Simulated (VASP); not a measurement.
# Ru (P6_3/mmc) in VASP: notebook, part 2 of 2

VASP 6.6.1.

### Step 3. Single point, PBE

This run uses another cell than the first one, of 17.02 Å³/atom.

INCAR reads:

```
SYSTEM = Ru
ALGO = Fast ; EDIFF = 1E-6
ENCUT = 520 ; GGA = PE
ISIF = 2 ; ISMEAR = 0
LASPH = .TRUE. ; LCHARG = .TRUE.
LELF = .TRUE. ; LREAL = .FALSE.
LVHAR = .TRUE. ; LWAVE = .FALSE.
NBANDS = 21 ; NELM = 80
PREC = Accurate ; SIGMA = 0.15
```

KPOINTS reads:

```
k-points
0
G
  18 18 10
  0 0 0
```

POSCAR reads:

```
Ru
1.0
    2.9102000000      0.0000000000      0.0000000000
   -1.4551000000      2.5203071301      0.0000000000
    0.0000000000      0.0000000000      4.6404000000
Ru
2
Direct
    0.3333333333      0.6666666667      0.2500000000
    0.6666666667      0.3333333333      0.7500000000
```

Potentials or basis: VASP PAW PBE potentials, release 64 (Ru_pv).

On the command line:

```sh
cat potpaw_PBE.64/Ru_pv/POTCAR > POTCAR
mpirun -np 1 vasp_std > vasp.out
```

OUTCAR:

```text
SYSTEM = Ru
   EDIFF = 1E-6
   ENCUT = 520
   GGA = PE
   ISIF = 2
   ISMEAR = 0
   LASPH = .TRUE.
   LREAL = .FALSE.
   NELM = 80
   PREC = Accurate

 ion  position               nearest neighbor table
   1  0.333  0.667  0.250-   2 2.86   2 2.86   2 2.86   2 2.86   2 2.86   2 2.86
   2  0.667  0.333  0.750-   1 2.86   1 2.86   1 2.86   1 2.86   1 2.86   1 2.86

  LATTYP: Found a hexagonal cell.
 ALAT       =     2.9102000000
 C/A-ratio  =     1.5945295856

  Lattice vectors:

 A1 = (   2.9102000000,   0.0000000000,   0.0000000000)
 A2 = (  -1.4551000000,   2.5203071301,   0.0000000000)
[... 192 lines left out ...]
      4     -33.3178      2.00000
      5     -33.3178      2.00000
      6     -33.3097      2.00000
[... 565 lines left out ...]
     20      19.0199      0.00000
     21      19.6927      0.00000

 [... further k-points ...]
[... 5 lines left out ...]
  --------------------------------------------------------------------------------------
  -------------------------------------------------------------------------------------
  Total       -7.9726203     -7.9726203     -8.9333947      0.0000000      0.0000000      0.0000000
  in kB     -375.3011894   -375.3011894   -420.5284500      0.0000000      0.0000000      0.0000000
  external PRESSURE =    -390.3769429 kB  Pullay stress =       0.0000000 kB

 VOLUME and BASIS-vectors are now :
 -----------------------------------------------------------------------------
  energy-cutoff  :      520.00
  volume of cell :       34.04
      direct lattice vectors                 reciprocal lattice vectors
     2.910200000  0.000000000  0.000000000     0.343618995  0.198388519  0.000000000
    -1.455100000  2.520307130  0.000000000     0.000000000  0.396777039  0.000000000
     0.000000000  0.000000000  4.640400000     0.000000000  0.000000000  0.215498664

 POSITION                                       TOTAL-FORCE (eV/Angst)
 -----------------------------------------------------------------------------------
     -0.00000      1.68020      1.16010        -0.000000     -0.000000      0.000000
      1.45510      0.84010      3.48030         0.000000      0.000000      0.000000
 -----------------------------------------------------------------------------------
    total drift:                               -0.000000      0.000000     -0.000000

  FREE ENERGIE OF THE ION-ELECTRON SYSTEM (eV)
  ---------------------------------------------------
  free  energy   TOTEN  =       -17.4926634595 eV

  energy  without entropy=      -17.4661059551  energy(sigma->0) =      -17.47938471
```

stdout:

```text
POSCAR found type information on POSCAR Ru
 POSCAR found :  1 types and       2 ions
 scaLAPACK will be used
 LDA part: xc-table for (Slater+PW92), standard interpolation
 POSCAR, INCAR and KPOINTS ok, starting setup
 FFT: planning ... GRIDC
 FFT: planning ... GRID_SOFT
 FFT: planning ... GRID
 WAVECAR not read
 entering main loop
```

Wall time 45 s (1 thread of Intel Xeon 6975P-C (Granite Rapids), shared host); peak memory 0.24 GiB.

What came out:

* Free energy: -17.4927 eV
* Pressure: -39.0 GPa
* Band gap on the k mesh: zero (bands 14 and 15 overlap by 2.23 eV)

Levels at points of the mesh, in eV from the Fermi level:
```csv
k point,band 10,band 11,band 12,band 13,band 14,band 15,band 16,band 17,band 18,band 19
"(0.00, 0.00, 0.00)",-1.82,-1.77,-1.37,-1.37,-0.96,-0.96,0.82,0.82,1.14,7.76
"(0.50, 0.00, 0.00)",-2.10,-1.54,-1.33,-1.14,0.99,1.26,1.27,3.06,4.72,9.22
"(0.00, 0.00, 0.50)",-2.04,-1.94,-1.94,-1.94,-1.94,0.34,0.34,0.34,0.34,10.77
"(0.50, 0.00, 0.50)",-3.25,-0.72,-0.72,0.36,0.36,1.16,1.16,2.72,2.72,8.18
```

Caveat: the cell stands under tension.

### Step 4. Single point, PBE

This run uses another cell than the first one, of 11.01 Å³/atom.

INCAR reads:

```
PREC     = Accurate       # precision mode
ENCUT    = 520            # plane-wave cutoff, eV
EDIFF    = 1E-6           # SCF threshold, eV
ISMEAR   = 0              # smearing method
SIGMA    = 0.15           # smearing width, eV
LREAL    = F              # projectors in reciprocal space
LASPH    = T              # aspherical terms in the spheres
NELM     = 80             # most SCF steps
ALGO     = Normal         # electronic algorithm
ISIF     = 2              # what is computed and relaxed
LWAVE    = F              # write WAVECAR
LCHARG   = F              # write CHGCAR
GGA      = PE             # functional
NBANDS   = 21             # bands
```

KPOINTS reads:

```
Automatic mesh
0
Gamma
  18 18 10
```

POSCAR reads:

```
Ru
1.0
    2.5929000000      0.0000000000      0.0000000000
   -1.2964500000      2.2455172695      0.0000000000
    0.0000000000      0.0000000000      3.7811000000
Ru
2
Direct
    0.3333333333      0.6666666667      0.2500000000
    0.6666666667      0.3333333333      0.7500000000
```

On the command line:

```sh
cat potpaw_PBE.64/Ru_pv/POTCAR > POTCAR
mpirun -np 1 vasp_std > vasp.out
```

It took 34 s on 1 thread of Intel Xeon 6975P-C (Granite Rapids), shared host; peak memory 0.19 GiB.

It converged, with:

| Item | Value |
| --- | --- |
| Free energy | -16.5016 eV |
| Pressure | 125.6 GPa |
| Band gap on the k mesh | zero (bands 14 and 15 overlap by 4.16 eV) |

Stress tensor (GPa, compression positive):
```
100.40   0.00   0.00
  0.00 100.40   0.00
  0.00   0.00 175.94
```

Levels at points of the mesh, in eV from the Fermi level:
| k point | band 10 | band 11 | band 12 | band 13 | band 14 | band 15 | band 16 | band 17 | band 18 | band 19 |
| --- | --- | --- | --- | --- | --- | --- | --- | --- | --- | --- |
| (0.00, 0.00, 0.00) | -3.80 | -2.79 | -2.79 | -2.56 | -2.56 | -2.35 | 1.48 | 1.48 | 2.89 | 10.19 |
| (0.50, 0.00, 0.00) | -4.91 | -2.44 | -2.01 | -1.43 | 1.27 | 2.15 | 3.14 | 5.10 | 7.55 | 10.20 |
| (0.00, 0.00, 0.50) | -4.31 | -4.31 | -4.31 | -2.75 | -2.75 | 0.90 | 0.90 | 0.90 | 0.90 | 10.20 |
| (0.50, 0.00, 0.50) | -5.81 | -1.91 | -1.91 | 0.57 | 0.57 | 1.83 | 1.83 | 4.19 | 4.19 | 10.20 |

Caveat: the stress differs along the axes, from 100 to 176 GPa.

### Step 5. Overview

```tsv
cell	gap on the mesh (eV)	pressure (GPa)
a = 2.529, b = 2.529, c = 3.953 Å, angles 90.0, 90.0, 120.0°, 2 atoms	none	124.2
a = 2.910, b = 2.910, c = 4.640 Å, angles 90.0, 90.0, 120.0°, 2 atoms	none	-39.0
a = 2.593, b = 2.593, c = 3.781 Å, angles 90.0, 90.0, 120.0°, 2 atoms	none	125.6
```

Alike in all rows: task single point; level PBE; potentials or basis VASP PAW PBE potentials, release 64 (Ru_pv); no spin polarisation; k mesh 18 × 18 × 10; cutoff (eV) 520; smearing gaussian 0.15 eV.

Caveats: the stress differs along the axes, from 118 to 136 GPa (at least some runs); the cell stands under tension (at least some runs); the stress differs along the axes, from 100 to 176 GPa (at least some runs).

Absolute energies hang on the potentials; compare differences alone.
